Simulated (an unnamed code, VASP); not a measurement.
**Two plane-wave programs on As**

```
CELL_PARAMETERS angstrom
1.81275 -5.46309 0.00000
1.81275 5.46309 0.00000
0.00000 0.00000 4.44000
ATOMIC_POSITIONS crystal
As 0.39000 0.61000 0.56000
As 0.89000 0.11000 0.94000
As 0.61000 0.39000 0.44000
As 0.11000 0.89000 0.06000
```

Alike in both runs: task single point; functional LDA; k mesh 8 × 8 × 6; occupations fermi-dirac, width 0.05 eV; no spin polarisation.

|  | VASP | unnamed code |
| --- | --- | --- |
| version | VASP 6.6.1 | unnamed code |
| potentials or method | VASP PAW LDA potentials, release 64 (As_d) | unnamed-code PAW |
| plane-wave cutoff (eV) | 510 | 420 |
| valence electrons in the cell | 60 | 60 |

The unnamed code gave:

| Property | Result |
| --- | --- |
| gap on the k mesh at the Fermi level (eV) | none |
| pressure (GPa) | -0.5 |
| traceless stress, the component that is largest in VASP (GPa) | -1.03 |
| rms of the force components (eV/Å) | 0.075 |

Task: Which values does VASP return?

Result: gap on the k mesh at the Fermi level (eV): none; pressure (GPa): -0.2; traceless stress, the component that is largest in VASP (GPa): -1.04; rms of the force components (eV/Å): 0.081.

LDA's correlation is that of Perdew and Zunger in VASP and of Perdew and Wang (1992) in the unnamed code. Atom by atom the forces differ by 0.023 eV/Å (rms over components). A gap of «none» marks a metal or a gap that the smearing closes.

Time and hardware:

|  | VASP | unnamed code |
| --- | --- | --- |
| wall time | not given | 4.5 s |
| run on | 1 core | 2 threads |
| processor | Intel Xeon 6975P-C (Granite Rapids) | Intel Xeon Platinum 8488C (Sapphire Rapids) |
| launch command | `mpirun -np 1 vasp_std > vasp.out` | `dft run input.yaml --threads 2 --pin off --max-ram 5632MiB --backend cpu --events-out ev --progress --plain --runs-dir out` |

Each run was timed once on a host shared with other jobs, which can slow it. A time includes anything else that the run computed. The unnamed code was a development build. These times show the scale of the cost.
